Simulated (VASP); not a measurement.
# WS2 in VASP: single point with PBEsol+D4

Aim: the single point of WS2 with PBEsol+D4.

Program: VASP 6.6.1. These are calculated values, not measurements. Logs are shortened: lines on timing, memory, paths and dates and some standing lists are left out, and cuts for length are marked.

### 1 The cell of the first run

The cell holds a slab with vacuum, 3 atoms: a = 3.131 Å, b = 3.131 Å, c = 25.103 Å, α = 90.00°, β = 90.00°, γ = 120.00°.

### 2 Single point, PBEsol+D4

Contents of INCAR:

```
  ALGO = Normal
  DIPOL = 0.5 0.5 0.651
  EDIFF = 1E-6
  ENCUT = 400
  GGA = PS
  GGA_COMPAT = F
  IDIPOL = 3
  ISIF = 2
  ISMEAR = 0
  IVDW = 13
  LASPH = T
  LCHARG = F
  LDIPOL = T
  LREAL = F
  LWAVE = F
  NBANDS = 20
  NELM = 120
  NELMDL = -8
  PREC = Accurate
  SIGMA = 0.04
```

Contents of KPOINTS:

```
k-points
0
Gamma
  12 12 1
```

Contents of POSCAR:

```
WS2
1.0
    3.1307377623      0.0000000000      0.0000000000
   -1.5653688811      2.7112984347      0.0000000000
    0.0000000000      0.0000000000     25.1026816510
S W
2 1
Direct
    0.3333333333      0.6666666667      0.5873703582
    0.3333333333      0.6666666667      0.7137401199
    1.0000000000      0.0000000000      0.6512613169
```

Potentials or basis: VASP PAW PBE potentials, release 64 (S, W_sv).

Started as:

```console
cat potpaw_PBE.64/S/POTCAR potpaw_PBE.64/W_sv/POTCAR > POTCAR
mpirun -np 1 vasp_std > vasp.out
```

OUTCAR:

```text
EDIFF = 1E-6
   ENCUT = 400
   GGA = PS
   ISIF = 2
   ISMEAR = 0
   IVDW = 13
   LASPH = T
   LREAL = F
   NELM = 120
   NELMDL = -8
   PREC = Accurate

 ion  position               nearest neighbor table
   1  0.333  0.667  0.587-   3 2.42   3 2.42   3 2.42
   2  0.333  0.667  0.714-   3 2.39   3 2.39   3 2.39
   3  0.000  0.000  0.651-   2 2.39   2 2.39   2 2.39   1 2.42   1 2.42   1 2.42

  LATTYP: Found a hexagonal cell.
 ALAT       =     3.1307377623
 C/A-ratio  =     8.0181361573

  Lattice vectors:

 A1 = (   3.1307377623,   0.0000000000,   0.0000000000)
 A2 = (  -1.5653688811,   2.7112984347,   0.0000000000)
 A3 = (   0.0000000000,   0.0000000000,  25.1026816510)

Analysis of symmetry for initial positions (statically):
=====================================================================
 Subroutine PRICEL returns:
 Original cell was already a primitive cell.

 Routine SETGRP: Setting up the symmetry group for a
 hexagonal supercell.

 Subroutine GETGRP returns: Found  6 space group operations
 (whereof  6 operations were pure point group operations)
 out of a pool of 24 trial point group operations.

The static configuration has the point symmetry C_3v.

Analysis of symmetry for dynamics (positions and initial velocities):
=====================================================================
 Subroutine PRICEL returns:
 Original cell was already a primitive cell.

 Routine SETGRP: Setting up the symmetry group for a
 hexagonal supercell.

 Subroutine GETGRP returns: Found  6 space group operations
 (whereof  6 operations were pure point group operations)
 out of a pool of 24 trial point group operations.

The dynamic configuration has the point symmetry C_3v.

 Subroutine INISYM returns: Found  6 space group operations
 (whereof  6 operations are pure point group operations),
 and found     1 'primitive' translations

----------------------------------------------------------------------------------------

                                     Primitive cell

  volume of cell :     213.0807

  direct lattice vectors                    reciprocal lattice vectors
     3.130737762  0.000000000  0.000000000     0.319413530  0.184413487  0.000000000
    -1.565368881  2.711298435  0.000000000     0.000000000  0.368826975  0.000000000
     0.000000000  0.000000000 25.102681651     0.000000000  0.000000000  0.039836381

  length of vectors
     3.130737762  3.130737762 25.102681651     0.368826975  0.368826975  0.039836381

  position of ions in fractional coordinates (direct lattice)
     0.333333333  0.666666667  0.587370358
     0.333333333  0.666666667  0.713740120
     0.000000000  0.000000000  0.651261317

  ion indices of the primitive-cell ions
   primitive index   ion index
                 1           1
                 2           2
                 3           3

----------------------------------------------------------------------------------------

 KPOINTS: k-points

Automatic generation of k-mesh.
 Grid dimensions read from file:
 generate k-points for:   12   12    1

 Generating k-lattice:

  Cartesian coordinates                     Fractional coordinates (reciprocal lattice)
     0.026617794  0.015367791  0.000000000     0.083333333  0.000000000  0.000000000
     0.000000000  0.030735581  0.000000000     0.000000000  0.083333333  0.000000000
     0.000000000  0.000000000  0.039836381     0.000000000  0.000000000  1.000000000

  Length of vectors
     0.030735581  0.030735581  0.039836381

  Shift w.r.t. Gamma in fractional coordinates (k-lattice)
     0.000000000  0.000000000  0.000000000

 Subroutine IBZKPT returns following result:
 ===========================================

 Found     19 irreducible k-points:

 Following reciprocal coordinates:
            Coordinates               Weight
  0.000000  0.000000  0.000000      1.000000
  0.083333  0.000000  0.000000      6.000000
  0.166667  0.000000  0.000000      6.000000
  0.250000  0.000000  0.000000      6.000000
  0.333333 -0.000000  0.000000      6.000000
  0.416667  0.000000  0.000000      6.000000
[... 11 lines left out ...]
  0.333333  0.250000  0.000000     12.000000
  0.333333  0.333333  0.000000      2.000000
   k-points           NKPTS =     19   k-points in BZ     NKDIM =     19   number of bands    NBANDS=     20
   number of dos      NEDOS =    301   number of ions     NIONS =      3
   total plane-waves  NPLWV =  67200
   dimension x,y,z NGX =    20 NGY =   20 NGZ =  168
   dimension x,y,z NGXF=    40 NGYF=   40 NGZF=  336
   ions per type =               2   1
   NGX,Y,Z   is equivalent  to a cutoff of  10.62, 10.62, 11.13 a.u.
   NGXF,Y,Z  is equivalent  to a cutoff of  21.24, 21.24, 22.25 a.u.
 SYSTEM =  unknown system
   PREC   = accura    normal or accurate (medium, high low for compatibility)
   ISTART =      0    job   : 0-new  1-cont  2-samecut
   ICHARG =      2    charge: 1-file 2-atom 10-const
   ISPIN  =      1    spin polarized calculation?
   LNONCOLLINEAR =      F non collinear calculations
   LSORBIT =      F    spin-orbit coupling
   LASPH  =      T    aspherical Exc in radial PAW
   ENCUT  =  400.0 eV  29.40 Ry    5.42 a.u.   5.11  5.11 40.94*2*pi/ulx,y,z
   NELM   =    120;   NELMIN=  2; NELMDL= -8     # of ELM steps
   EDIFF  = 0.1E-05   stopping-criterion for ELM
   LREAL  =      F    real-space projection
   EDIFFG = 0.1E-04   stopping-criterion for IOM
   NSW    =      0    number of steps for IOM
   IBRION =     -1    ionic relax: 0-MD 1-quasi-New 2-CG
   NFREE  =      0    steps in history (QN), initial steepest desc. (CG)
   ISIF   =      2    stress and relaxation
   ISYM   =      2    0-nonsym 1-usesym 2-fastsym
   POTIM  = 0.5000    time-step for ionic-motion
   TEBEG  =    0.0;   TEEND  =   0.0 temperature during run
   PSTRESS=    0.0 pullay stress
   NELECT =      26.0000    total number of electrons
   NUPDOWN=      -1.0000    fix difference up-down
   EMIN   =  10.00;   EMAX   =-10.00  energy-range for DOS
   EFERMI =   0.00;   METHOD = LEGACY
   ISMEAR =     0;   SIGMA  =   0.04  broadening in eV -4-tet -1-fermi 0-gaus
   EFERMI_NEDOS =   21; number of points for ismear=-14 and -15
   IALGO  =     38    algorithm
   IMIX   =      4    mixing-type and parameters
     AMIX     =   0.40;   BMIX     =  1.00
     AMIX_MAG =   1.60;   BMIX_MAG =  1.00
  volume/ion in A,a.u.               =      71.03       479.31
  Fermi-wavevector in a.u.,A,eV,Ry     =   0.811991  1.534441  8.970722  0.659329
  Thomas-Fermi vector in A             =   1.921452
   LORBIT       =      0    0 simple, 1 ext, 2 COOP (PROOUT), +10 PAW based schemes
   GGA     = PS    functional components
   LHFCALC =     F    Hartree Fock is set to
   AEXX    =    0.0000 exact exchange contribution
   IVDW    =    13    specifies the selected vdW correction
   LEPSILON=     F    determine dielectric tensor
   LRPA    =     F    only Hartree local field effects (RPA)
 non-spin polarized calculation
 Gauss-broadening in eV      SIGMA  =   0.04
  energy-cutoff  :      400.00
  volume of cell :      213.08
 maximum number of plane-waves:      3902
   NGX = 11   NGY = 11   NGZ = 81

 dipolmoment           0.000000      0.000000     -0.000924 electrons x Angstroem

 number of electron      26.0000005 magnetization

 dipolmoment           0.000000      0.000000      0.000883 electrons x Angstroem

 Free energy of the ion-electron system (eV)
  ---------------------------------------------------
  ext. energy  EPLUGINS =         0.00000000
  ---------------------------------------------------
  free energy    TOTEN  =       -25.23663563 eV

  energy without entropy =      -25.23663563  energy(sigma->0) =      -25.23663563

 E-fermi :  -2.1353     XC(G=0):  -3.1450

 val. band max:       -2.5625519479   @ k =   0.3333   0.3333   0.0000
 cond. band min:      -0.6277384988   @ k =   0.1667   0.1667   0.0000
 fundamental gap:      1.9348134491
 Fermi energy:        -2.1352644253

 k-point     1 :       0.0000    0.0000    0.0000
  band No.  band energies     occupation
      1     -76.4773      2.00000
      2     -40.7602      2.00000
      3     -40.5440      2.00000
      4     -40.5440      2.00000
      5     -17.4586      2.00000
      6     -15.8253      2.00000
[... 12 lines left out ...]
     19       2.8112      0.00000
     20       3.1094      0.00000

 k-point     2 :       0.0833    0.0000    0.0000
  band No.  band energies     occupation
      1     -76.4758      2.00000
      2     -40.7553      2.00000
      3     -40.5713      2.00000
      4     -40.5503      2.00000
      5     -17.3360      2.00000
      6     -15.7775      2.00000
[... 12 lines left out ...]
     19       2.9551      0.00000
     20       3.3732      0.00000

 k-point     3 :       0.1667    0.0000    0.0000
  band No.  band energies     occupation
      1     -76.4719      2.00000
      2     -40.7418      2.00000
      3     -40.6451      2.00000
      4     -40.5675      2.00000
      5     -16.9863      2.00000
      6     -15.6416      2.00000
[... 12 lines left out ...]
     19       3.3716      0.00000
     20       3.8423      0.00000

 k-point     4 :       0.2500    0.0000    0.0000
  band No.  band energies     occupation
      1     -76.4666      2.00000
      2     -40.7446      2.00000
      3     -40.7234      2.00000
      4     -40.5909      2.00000
      5     -16.4640      2.00000
      6     -15.4404      2.00000
[... 12 lines left out ...]
     19       4.0126      0.00000
     20       4.5039      0.00000

 k-point     5 :       0.3333   -0.0000    0.0000
  band No.  band energies     occupation
      1     -76.4613      2.00000
      2     -40.8424      2.00000
      3     -40.7049      2.00000
      4     -40.6141      2.00000
      5     -15.8673      2.00000
      6     -15.2166      2.00000
[... 12 lines left out ...]
     19       4.6711      0.00000
     20       4.8547      0.00000

 k-point     6 :       0.4167    0.0000    0.0000
  band No.  band energies     occupation
      1     -76.4574      2.00000
      2     -40.9129      2.00000
      3     -40.6914      2.00000
      4     -40.6311      2.00000
      5     -15.3578      2.00000
      6     -15.0321      2.00000
[... 12 lines left out ...]
     19       4.9161      0.00000
     20       5.1029      0.00000

 k-point     7 :       0.5000    0.0000    0.0000
  band No.  band energies     occupation
      1     -76.4560      2.00000
      2     -40.9386      2.00000
      3     -40.6864      2.00000
      4     -40.6372      2.00000
      5     -15.1511      2.00000
      6     -14.9560      2.00000
[... 12 lines left out ...]
     19       5.0216      0.00000
     20       5.3057      0.00000
[... 162 lines left out ...]
 k-point    15 :       0.3333    0.1667    0.0000
  band No.  band energies     occupation
      1     -76.4560      2.00000
      2     -40.8894      2.00000
      3     -40.6886      2.00000
      4     -40.6864      2.00000
      5     -15.1772      2.00000
      6     -14.9375      2.00000
[... 12 lines left out ...]
     19       5.7162      0.00000
     20       5.9522      0.00000

 k-point    16 :       0.4167    0.1667    0.0000
  band No.  band energies     occupation
      1     -76.4547      2.00000
      2     -40.9064      2.00000
      3     -40.6994      2.00000
      4     -40.6821      2.00000
      5     -14.9991      2.00000
      6     -14.8601      2.00000
[... 12 lines left out ...]
     19       6.0828      0.00000
     20       6.6844      0.00000

 k-point    17 :       0.2500    0.2500    0.0000
  band No.  band energies     occupation
      1     -76.4560      2.00000
      2     -40.8660      2.00000
      3     -40.7127      2.00000
      4     -40.6864      2.00000
      5     -15.1859      2.00000
      6     -14.9311      2.00000
[... 12 lines left out ...]
     19       5.5293      0.00000
     20       5.9877      0.00000

 k-point    18 :       0.3333    0.2500    0.0000
  band No.  band energies     occupation
      1     -76.4540      2.00000
      2     -40.8705      2.00000
      3     -40.7526      2.00000
      4     -40.6796      2.00000
      5     -14.9138      2.00000
      6     -14.7987      2.00000
[... 12 lines left out ...]
     19       5.2604      0.00000
     20       6.6102      0.00000

 k-point    19 :       0.3333    0.3333    0.0000
  band No.  band energies     occupation
      1     -76.4533      2.00000
      2     -40.8383      2.00000
      3     -40.8013      2.00000
      4     -40.6772      2.00000
      5     -14.8268      2.00000
      6     -14.7313      2.00000
[... 12 lines left out ...]
     19       4.6752      0.00000
     20       6.7919      0.00000

------------------------ aborting loop because EDIFF is reached ----------------------------------------

 vacuum level on the upper side and lower side of the slab       (xc-potential included)         0.001        -0.018

  DFT-D4 for vdW energy calculation

  Edisp (eV):   -0.52383

  FORCE on cell =-STRESS in cart. coord.  units (eV):
  Direction    XX          YY          ZZ          XY          YZ          ZX
  --------------------------------------------------------------------------------------
  -------------------------------------------------------------------------------------
  Total      -0.31898    -0.31898    -0.96152    -0.00000     0.00000     0.00000
  in kB      -2.39846    -2.39846    -7.22975    -0.00000     0.00000     0.00000
  external pressure =       -4.01 kB  Pullay stress =        0.00 kB

 VOLUME and BASIS-vectors are now :
 -----------------------------------------------------------------------------
  energy-cutoff  :      400.00
  volume of cell :      213.08
      direct lattice vectors                 reciprocal lattice vectors
     3.130737762  0.000000000  0.000000000     0.319413530  0.184413487  0.000000000
    -1.565368881  2.711298435  0.000000000     0.000000000  0.368826975  0.000000000
     0.000000000  0.000000000 25.102681651     0.000000000  0.000000000  0.039836381

 POSITION                                       TOTAL-FORCE (eV/Angst)
 -----------------------------------------------------------------------------------
     -0.00000      1.80753     14.74457         0.000000     -0.000000      0.585456
     -0.00000      1.80753     17.91679        -0.000000      0.000000     -0.002424
      0.00000      0.00000     16.34841         0.000000     -0.000000     -0.583032
 -----------------------------------------------------------------------------------
    total drift:                               -0.000001      0.000000     -0.000529

  FREE ENERGIE OF THE ION-ELECTRON SYSTEM (eV)
  ---------------------------------------------------
  free  energy   TOTEN  =       -25.7604649293 eV

  energy  without entropy=      -25.7604649293  energy(sigma->0) =      -25.76046493

 vacuum level on the upper side and lower side of the slab         3.102         3.082
```

It took 67 s on 1 thread of Intel Xeon 6975P-C (Granite Rapids), shared host; peak memory 0.24 GiB.

What came out:

```
Free energy                : -25.7605 eV
Largest force              : 0.585 eV/Å
Band gap on the k mesh     : 1.93 eV (least direct gap 2.05 eV)
Dispersion energy per atom : -0.175 eV
```

Forces on the atoms (eV/Å):
```
S    0.000  0.000  0.585
S    0.000  0.000 -0.002
W    0.000  0.000 -0.583
```

Levels at points of the mesh, in eV from the valence-band top:
| k point | band 11 | band 12 | band 13 | band 14 | band 15 | band 16 |
| --- | --- | --- | --- | --- | --- | --- |
| (0.00, 0.00, 0.00) | -1.47 | -1.47 | -0.26 | 2.99 | 2.99 | 3.16 |
| (0.50, 0.00, 0.00) | -2.28 | -1.11 | -0.99 | 3.09 | 3.42 | 4.05 |

Caveat: the PAW data sets were made with another functional, which shifts forces and pressure a little; spin-orbit coupling is left out, which moves the levels of the heavy elements.
